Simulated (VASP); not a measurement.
# Sr2Nb4VO9 (a cell with a defect) in VASP: single point with PBE

Aim: the single point of Sr2Nb4VO9 (a cell with a defect) with PBE.

Program: VASP 6.6.1. These are calculated values, not measurements. Logs are shortened: lines on timing, memory, paths and dates and some standing lists are left out, and cuts for length are marked.

## Step 1: The cell of the first run

The cell holds a defect, 16 atoms: a = 4.229 Å, b = 4.161 Å, c = 12.079 Å, α = 92.86°, β = 89.60°, γ = 92.24°.

## Step 2: Single point, PBE

Input file INCAR:

```
ALGO     = Normal         # electronic algorithm
EDIFF    = 1E-6           # SCF threshold, eV
ENCUT    = 520            # plane-wave cutoff, eV
GGA      = PE             # functional
GGA_COMPAT= False        
ISIF     = 2              # what is computed and relaxed
ISMEAR   = -1             # smearing method
LASPH    = True           # aspherical terms in the spheres
LCHARG   = False          # write CHGCAR
LREAL    = False          # projectors in reciprocal space
LWAVE    = False          # write WAVECAR
NBANDS   = 84             # bands
NELM     = 120            # most SCF steps
PREC     = Accurate       # precision mode
SIGMA    = 0.1            # smearing width, eV
```

Input file KPOINTS:

```
Automatic mesh
0
Gamma
  4 4 2
  0.5 0 0
```

Input file POSCAR:

```
Sr2Nb4VO9
1.0
    4.2282690000     -0.0819470000      0.0136540000
   -0.0819470000      4.1588670000     -0.1037890000
    0.0397140000     -0.3018750000     12.0754160000
Nb V Sr O
4 1 2 9
Direct
    0.0170770000      0.5340480000      0.5018670000
    0.4987780000      0.0004290000      0.5210100000
    0.5020080000      0.4614410000      0.3403310000
    0.5174800000      0.4986670000      0.6598660000
    0.4853390000      0.5312680000      0.0055480000
    0.0241060000      0.9730530000      0.1699940000
    0.0017550000      0.9916460000      0.8264420000
    0.0141390000      0.0005700000      0.4990090000
    0.9569190000      0.4819770000      0.3135980000
    0.4779500000      0.0356730000      0.3270540000
    0.0205990000      0.5230790000      0.6555100000
    0.4681640000      0.9454170000      0.6821930000
    0.5393220000      0.4889710000      0.1578730000
    0.4836530000      0.5298650000      0.8610820000
    0.0074450000      0.5160330000      0.9916300000
    0.5517240000      0.0605720000      0.0031940000
```

Potentials or basis: VASP PAW PBE potentials, release 64 (Nb_sv, V_sv, Sr_sv, O).

The run is started by

```bash
$ cat potpaw_PBE.64/Nb_sv/POTCAR potpaw_PBE.64/V_sv/POTCAR potpaw_PBE.64/Sr_sv/POTCAR potpaw_PBE.64/O/POTCAR > POTCAR
$ mpirun -np 1 vasp_std > vasp.out
```

OUTCAR:

```text
EDIFF = 1E-6
   ENCUT = 520
   GGA = PE
   ISIF = 2
   ISMEAR = -1
   LASPH = True
   LREAL = False
   NELM = 120
   PREC = Accurate

 ion  position               nearest neighbor table
   1  0.017  0.534  0.502-  11 1.86   8 1.94   8 2.22   9 2.29   2 2.76   3 2.84   4 2.84   4 2.87
                             3 2.93   2 2.98
   2  0.499  0.000  0.521-  12 1.97   8 2.07   8 2.19  10 2.36   4 2.60   4 2.75   1 2.76   3 2.98
                             1 2.98
   3  0.502  0.461  0.340-  10 1.77   9 1.95  13 2.22   9 2.34  10 2.41   1 2.84   1 2.93   2 2.98
                             6 3.43   6 3.62   6 3.69   6 3.70
   4  0.517  0.499  0.660-  12 1.88  11 2.11  11 2.13  12 2.33  14 2.43   2 2.60   2 2.75   1 2.84
                             1 2.87   7 3.43   7 3.59   7 3.64   7 3.68
   5  0.485  0.531  0.006-  14 1.74  13 1.87  16 1.99  15 2.03  16 2.21  15 2.22   6 3.32   6 3.45
                             7 3.62   7 3.62   6 3.63   7 3.65   7 3.78   6 3.93
   6  0.024  0.973  0.170-   9 2.69  10 2.70   9 2.75  15 2.80  13 2.82  16 2.89  10 2.99  13 3.01
                            16 3.02  13 3.02  13 3.04  15 3.20   5 3.32   3 3.43   5 3.45   3 3.62
   7  0.002  0.992  0.826-  12 2.63  11 2.77  12 2.86  16 2.86  15 2.88  15 2.88  14 2.90  14 2.90
                            14 2.98  11 3.10  16 3.16  14 3.20   4 3.43   4 3.59   5 3.62   5 3.62
   8  0.014  0.001  0.499-   1 1.94   2 2.07   2 2.19   1 2.22
   9  0.957  0.482  0.314-   3 1.95   1 2.29   3 2.34   6 2.69   6 2.75
  10  0.478  0.036  0.327-   3 1.77   2 2.36   3 2.41   6 2.70   6 2.99
  11  0.021  0.523  0.656-   1 1.86   4 2.11   4 2.13   7 2.77   7 3.10
  12  0.468  0.945  0.682-   4 1.88   2 1.97   4 2.33   7 2.63   7 2.86
  13  0.539  0.489  0.158-   5 1.87   3 2.22   6 2.82   6 3.01   6 3.02   6 3.04
  14  0.484  0.530  0.861-   5 1.74   4 2.43   7 2.90   7 2.90   7 2.98   7 3.20
  15  0.007  0.516  0.992-   5 2.03   5 2.22   6 2.80   7 2.88   7 2.88   6 3.20
  16  0.552  0.061  0.003-   5 1.99   5 2.21   7 2.86   6 2.89   6 3.02   7 3.16

  LATTYP: Found a triclinic cell.
 ALAT       =     4.1609689005
 B/A-ratio  =     2.9029906958
 C/A-ratio  =     1.0163702650
 COS(alpha) =     0.0069989744
 COS(beta)  =     0.0391381594
 COS(gamma) =     0.0499788656

  Lattice vectors:

 A1 = (  -0.0819470000,   4.1588670000,  -0.1037890000)
 A2 = (  -0.0397140000,   0.3018750000, -12.0754160000)
 A3 = (  -4.2282690000,   0.0819470000,  -0.0136540000)

Analysis of symmetry for initial positions (statically):
=====================================================================
 Subroutine PRICEL returns:
 Original cell was already a primitive cell.

 Routine SETGRP: Setting up the symmetry group for a
 triclinic supercell.

 Subroutine GETGRP returns: Found  1 space group operations
 (whereof  1 operations were pure point group operations)
 out of a pool of  2 trial point group operations.

The static configuration has the point symmetry C_1 .

Analysis of symmetry for dynamics (positions and initial velocities):
=====================================================================
 Subroutine PRICEL returns:
 Original cell was already a primitive cell.

 Routine SETGRP: Setting up the symmetry group for a
 triclinic supercell.

 Subroutine GETGRP returns: Found  1 space group operations
 (whereof  1 operations were pure point group operations)
 out of a pool of  2 trial point group operations.

The dynamic configuration has the point symmetry C_1 .

 Subroutine INISYM returns: Found  1 space group operations
 (whereof  1 operations are pure point group operations),
 and found     1 'primitive' translations

----------------------------------------------------------------------------------------

                                     Primitive cell

  volume of cell :     212.1287

  direct lattice vectors                    reciprocal lattice vectors
     4.228269000 -0.081947000  0.013654000     0.236595570  0.004645397 -0.000661992
    -0.081947000  4.158867000 -0.103789000     0.004645398  0.240691418  0.006001800
     0.039714000 -0.301875000 12.075416000    -0.000227598  0.002063506  0.082865216

  length of vectors
     4.229085064  4.160968901 12.079254004     0.236642096  0.240811047  0.082891218

  position of ions in fractional coordinates (direct lattice)
     0.017077000  0.534048000  0.501867000
     0.498778000  0.000429000  0.521010000
     0.502008000  0.461441000  0.340331000
     0.517480000  0.498667000  0.659866000
     0.485339000  0.531268000  0.005548000
     0.024106000  0.973053000  0.169994000
[... 8 lines left out ...]
     0.007445000  0.516033000  0.991630000
     0.551724000  0.060572000  0.003194000

  ion indices of the primitive-cell ions
   primitive index   ion index
                 1           1
                 2           2
                 3           3
                 4           4
                 5           5
                 6           6
[... 8 lines left out ...]
                15          15
                16          16

----------------------------------------------------------------------------------------

 KPOINTS: Automatic mesh

Automatic generation of k-mesh.
 Grid dimensions read from file:
 generate k-points for:    4    4    2

 Generating k-lattice:

  Cartesian coordinates                     Fractional coordinates (reciprocal lattice)
     0.059148893  0.001161349 -0.000165498     0.250000000 -0.000000000  0.000000000
     0.001161349  0.060172855  0.001500450     0.000000000  0.250000000  0.000000000
    -0.000113799  0.001031753  0.041432608     0.000000000  0.000000000  0.500000000

  Length of vectors
     0.059160524  0.060202762  0.041445609

  Shift w.r.t. Gamma in fractional coordinates (k-lattice)
     0.500000000  0.000000000  0.000000000

 Subroutine IBZKPT returns following result:
 ===========================================

 Found     16 irreducible k-points:

 Following reciprocal coordinates:
            Coordinates               Weight
  0.125000  0.000000  0.000000      2.000000
  0.375000  0.000000  0.000000      2.000000
  0.125000  0.250000  0.000000      2.000000
  0.375000  0.250000 -0.000000      2.000000
 -0.375000  0.250000  0.000000      2.000000
 -0.125000  0.250000 -0.000000      2.000000
[... 8 lines left out ...]
  0.125000  0.500000  0.500000      2.000000
  0.375000  0.500000  0.500000      2.000000
   k-points           NKPTS =     16   k-points in BZ     NKDIM =     16   number of bands    NBANDS=     84
   number of dos      NEDOS =    301   number of ions     NIONS =     16
   total plane-waves  NPLWV =  92160
   dimension x,y,z NGX =    32 NGY =   32 NGZ =   90
   dimension x,y,z NGXF=    64 NGYF=   64 NGZF=  180
   ions per type =               4   1   2   9
   NGX,Y,Z   is equivalent  to a cutoff of  12.58, 12.79, 12.39 a.u.
   NGXF,Y,Z  is equivalent  to a cutoff of  25.16, 25.57, 24.77 a.u.
 SYSTEM =  unknown system
   PREC   = accura    normal or accurate (medium, high low for compatibility)
   ISTART =      0    job   : 0-new  1-cont  2-samecut
   ICHARG =      2    charge: 1-file 2-atom 10-const
   ISPIN  =      1    spin polarized calculation?
   LNONCOLLINEAR =      F non collinear calculations
   LSORBIT =      F    spin-orbit coupling
   LASPH  =      T    aspherical Exc in radial PAW
   ENCUT  =  520.0 eV  38.22 Ry    6.18 a.u.   7.86  7.74 22.46*2*pi/ulx,y,z
   NELM   =    120;   NELMIN=  2; NELMDL= -5     # of ELM steps
   EDIFF  = 0.1E-05   stopping-criterion for ELM
   LREAL  =      F    real-space projection
   EDIFFG = 0.1E-04   stopping-criterion for IOM
   NSW    =      0    number of steps for IOM
   IBRION =     -1    ionic relax: 0-MD 1-quasi-New 2-CG
   NFREE  =      0    steps in history (QN), initial steepest desc. (CG)
   ISIF   =      2    stress and relaxation
   ISYM   =      2    0-nonsym 1-usesym 2-fastsym
   POTIM  = 0.5000    time-step for ionic-motion
   TEBEG  =    0.0;   TEEND  =   0.0 temperature during run
   PSTRESS=    0.0 pullay stress
   NELECT =     139.0000    total number of electrons
   NUPDOWN=      -1.0000    fix difference up-down
   EMIN   =  10.00;   EMAX   =-10.00  energy-range for DOS
   EFERMI =   0.00;   METHOD = LEGACY
   ISMEAR =    -1;   SIGMA  =   0.10  broadening in eV -4-tet -1-fermi 0-gaus
   EFERMI_NEDOS =   21; number of points for ismear=-14 and -15
   IALGO  =     38    algorithm
   IMIX   =      4    mixing-type and parameters
     AMIX     =   0.40;   BMIX     =  1.00
     AMIX_MAG =   1.60;   BMIX_MAG =  1.00
  volume/ion in A,a.u.               =      13.26        89.47
  Fermi-wavevector in a.u.,A,eV,Ry     =   1.421936  2.687069 27.509632  2.021901
  Thomas-Fermi vector in A             =   2.542693
   LORBIT       =      0    0 simple, 1 ext, 2 COOP (PROOUT), +10 PAW based schemes
   GGA     = PE    functional components
[... 5 lines left out ...]
 non-spin polarized calculation
  energy-cutoff  :      520.00
  volume of cell :      212.13
 maximum number of plane-waves:      5728
   NGX = 15   NGY = 15   NGZ = 45

 number of electron     139.0000013 magnetization

 Free energy of the ion-electron system (eV)
  ---------------------------------------------------
  ext. energy  EPLUGINS =         0.00000000
  ---------------------------------------------------
  free energy    TOTEN  =      -133.00505150 eV

  energy without entropy =     -132.83920028  energy(sigma->0) =     -132.92212589

 E-fermi :   7.4175     XC(G=0): -11.1678

 val. band max:        7.4157166397   @ k =   0.3750   0.0000   0.0000
 cond. band min:       7.4208366535   @ k =   0.1250   0.2500   0.0000
 fundamental gap:      0.0051200139
 Fermi energy:         7.4175119195

 k-point     1 :       0.1250    0.0000    0.0000
  band No.  band energies     occupation
      1     -58.6832      2.00000
      2     -48.7459      2.00000
      3     -48.4035      2.00000
      4     -48.1188      2.00000
      5     -48.0003      2.00000
      6     -32.7520      2.00000
[... 1333 lines left out ...]
     80      10.1753      0.00000
     81      10.3285      0.00000
 [bands above 81 left out]

------------------------ aborting loop because EDIFF is reached ----------------------------------------

  FORCE on cell =-STRESS in cart. coord.  units (eV):
  Direction    XX          YY          ZZ          XY          YZ          ZX
  --------------------------------------------------------------------------------------
  -------------------------------------------------------------------------------------
  Total       -2.0195465     11.9976580      6.7447621      5.2510249      6.2638138     -2.1998875
  in kB      -15.2533403     90.6165597     50.9422036     39.6602244     47.3096712    -16.6154292
  external PRESSURE =      42.1018077 kB  Pullay stress =       0.0000000 kB

 VOLUME and BASIS-vectors are now :
 -----------------------------------------------------------------------------
  energy-cutoff  :      520.00
  volume of cell :      212.13
      direct lattice vectors                 reciprocal lattice vectors
     4.228269000 -0.081947000  0.013654000     0.236595570  0.004645397 -0.000661992
    -0.081947000  4.158867000 -0.103789000     0.004645398  0.240691418  0.006001800
     0.039714000 -0.301875000 12.075416000    -0.000227598  0.002063506  0.082865216

 POSITION                                       TOTAL-FORCE (eV/Angst)
 -----------------------------------------------------------------------------------
      0.04837      2.06813      6.00506        -1.550456     -2.511468     -3.873519
      2.12962     -0.19637      6.29818         1.121862     -0.213040     -4.213617
      2.09833      1.77520      4.06860        -0.516740      4.412596     -2.050981
      2.17339      1.83229      7.92347        -0.125730     -2.120830      2.115626
      2.00883      2.16803      0.01848        -0.027044     -1.311217     -0.039048
      0.02894      3.99351      1.95209        -0.490232      0.112760     -1.097619
[... 8 lines left out ...]
      0.02857      1.84615     11.92089         1.322938      0.851851      0.878491
      2.32800      0.20573      0.03982        -0.923911     -1.080295      0.133051
 -----------------------------------------------------------------------------------
    total drift:                               -0.000057     -0.000401      0.000259

  FREE ENERGIE OF THE ION-ELECTRON SYSTEM (eV)
  ---------------------------------------------------
  free  energy   TOTEN  =      -133.0050515026 eV

  energy  without entropy=     -132.8392002828  energy(sigma->0) =     -132.92212589
```

It took 14 min on 1 thread of Intel Xeon 8259CL, shared host; peak memory 0.43 GiB.

Results:

```yaml
Free_energy: -133.0051 eV
Pressure: 4.2 GPa
Largest_force: 4.893 eV/Å
Band_gap_on_the_k_mesh: zero (an odd number of electrons rules out a gap without spin polarisation)
```

Forces on the atoms (eV/Å):
```
Nb  -1.550 -2.511 -3.874
Nb   1.122 -0.213 -4.214
Nb  -0.517  4.413 -2.051
Nb  -0.126 -2.121  2.116
V   -0.027 -1.311 -0.039
Sr  -0.490  0.113 -1.098
Sr  -0.050  0.092  2.031
O   -0.715  1.575  0.234
O    2.669  0.434  1.327
O   -0.148 -4.688  0.554
O   -0.720 -0.931  4.639
O    0.750  4.336  1.542
O   -1.183  1.206  0.986
O    0.587 -0.163 -3.165
O    1.323  0.852  0.878
O   -0.924 -1.080  0.133
```

Stress tensor (GPa, compression positive):
```
-1.53  3.97 -1.66
 3.97  9.06  4.73
-1.66  4.73  5.09
```

Caveat: the k points lie up to 0.38 Å⁻¹ apart, too coarse for converged energies and pressures of a metal; an odd number of electrons without spin polarisation forces a metal; a magnetic or distorted state may lie lower; the run has no spin polarisation; semilocal functionals often make such compounds metallic where correlation or magnetic order opens a gap, which also shifts bond lengths.
